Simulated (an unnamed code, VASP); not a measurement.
## GaCo in VASP and in the unnamed code

```
Ga Co
1.0
     2.93185    0.00000    0.00000
     0.00000    2.93185    0.00000
     0.00000    0.00000    2.93185
Ga Co
1 1
Direct
  0.50000 0.50000 0.50000
  0.00000 0.00000 0.00000
```

Alike in both runs: task single point; functional PBE; k mesh 14 × 14 × 14; occupations gaussian, width 0.1 eV; collinear spin.

|  | VASP | unnamed code |
| --- | --- | --- |
| version | VASP 6.6.1 | unnamed code |
| potentials or method | VASP PAW PBE potentials, release 64 (Ga_d, Co) | scalar-relativistic, plane waves, PAW |
| plane-wave cutoff (eV) | 520 | 420 |
| valence electrons in the cell | 22 | 30 |

The unnamed code gave:

| Quantity | Value |
| --- | --- |
| gap on the k mesh at the Fermi level (eV) | none |
| pressure (GPa) | -7.9 |
| net moment per atom (μB) | 0.08 |
| size of the moment on the site where the two differ most (μB) | 0.19 |

**Question.** Estimate VASP's values.

**Answer.** gap on the k mesh at the Fermi level (eV): none; pressure (GPa): -7.8; net moment per atom (μB): 0.08; size of the moment on the site where the two differ most (μB): 0.18.

Site moments also hang on the region over which each program counts them. A gap of «none» marks a metal or a gap that the smearing closes. VASP's potentials hold 22 valence electrons a cell and the unnamed code's 30, so a difference there can come from the potentials and not from the codes.

How long it took:

- unnamed code: 11 s of wall time on 1 thread of an Arm Neoverse V1, started by `dft run input.yaml --threads 1 --pin off --max-ram 2560MiB --backend cpu --events-out ev --progress --plain --runs-dir out`.

Each run was timed once on a shared host, so it is rough. A run may also have computed things that aren't shown. The unnamed code was a development build. These times show the scale of the cost.
